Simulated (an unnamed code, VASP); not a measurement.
## One calculation of CrSeO, two programs

INCAR

```
  ALGO = Normal
  DIPOL = 0.5 0.5 0.304
  EDIFF = 1E-6
  ENCUT = 520
  GGA = PE
  GGA_COMPAT = False
  IDIPOL = 3
  ISIF = 2
  ISMEAR = -1
  LASPH = True
  LCHARG = False
  LDIPOL = True
  LMAXMIX = 4
  LORBIT = 11
  LORBMOM = True
  LREAL = False
  LSORBIT = True
  LWAVE = False
  MAGMOM = 0 0 0 0 0 0 0 0 0
  NBANDS = 37
  NELM = 150
  PREC = Accurate
  SIGMA = 0.02
```

KPOINTS

```
k-points
0
Gamma
  12 12 1
```

The input POSCAR:

```
CrSeO
1.0
    2.9179466030      0.0000000000      0.0000000000
   -1.4589733015      2.5270158851      0.0000000000
    0.0000000000      0.0000000000     29.6375219608
Cr O Se
1 1 1
Direct
    0.3333333333      0.6666666667      0.3118933579
    0.6666666667      0.3333333333      0.3447368702
    0.6666666667      0.3333333333      0.2543771104
```

Input for the unnamed code:

```yaml
crystal:
  lattice:
    - [2.917946603, 0.0, 0.0]
    - [-1.4589733015, 2.5270158851, 0.0]
    - [0.0, 0.0, 29.6375219608]
  atoms:
    - { symbol: Cr, position: [0.3333333333, 0.6666666667, 0.3118933579] }
    - { symbol: O, position: [0.6666666667, 0.3333333333, 0.3447368702] }
    - { symbol: Se, position: [0.6666666667, 0.3333333333, 0.2543771104] }
  periodic: [true, true, false]
kpoints:
  mp_grid: { grid: [12, 12, 1] }
  band_path:
    path:
      - [0.0, 0.0, 0.0]
      - [0.5, 0.0, 0.0]
      - [0.3333333333, 0.3333333333, 0.0]
      - [0.4333333333, 0.1333333333, 0.0]
    npoints: 1
hamiltonian:
  xc: pbe
scf:
  occupations: { method: fermi_dirac, width: 0.02 }
  n_extra_bands: 8
magnetization:
  noncollinear: true
  spin_orbit: true
output:
  forces: true
  stress: true
  eigenvalues: true
  write_density: true
  write_potential: true
  elf: true
  volumetric_format: npy
```

Alike in both runs: task single point; functional PBE; k mesh 12 × 12 × 1; occupations fermi-dirac, width 0.02 eV; non-collinear spin, spin-orbit coupling.

|  | VASP | unnamed code |
| --- | --- | --- |
| version | VASP 6.6.1 | unnamed code |
| potentials or method | VASP PAW PBE potentials, release 64 (Cr_pv, O, Se) | plane waves, PAW |
| plane-wave cutoff (eV) | 520 | 420 |
| valence electrons in the cell | 24 | 36 |

|  | VASP | unnamed code | unnamed code less VASP |
| --- | --- | --- | --- |
| rms of the force components (eV/Å) | 0.180 | 0.159 | -0.0208 |

Atom by atom the forces differ by 0.023 eV/Å (rms over components). VASP's potentials hold 24 valence electrons a cell and the unnamed code's 36, so a difference there can come from the potentials and not from the codes. The unnamed code's warnings: xc potential rough in thin density.

How long it took:

|  | unnamed code | VASP |
| --- | --- | --- |
| wall time | 33 s | not given |
| run on | 4 threads | 1 core |
| processor | Arm Neoverse V1 | Intel Xeon Platinum 8559C (Emerald Rapids) |
| launch command | `dft run input.yaml --threads 4 --pin off --max-ram 5529MiB --backend cpu --events-out ev --progress --plain --runs-dir out` | `mpirun -np 1 vasp_ncl > vasp.out` |

Each run was timed once on a shared host, so it is rough. A time includes anything else that the run computed. The unnamed code was a development build. These times show the scale of the cost.
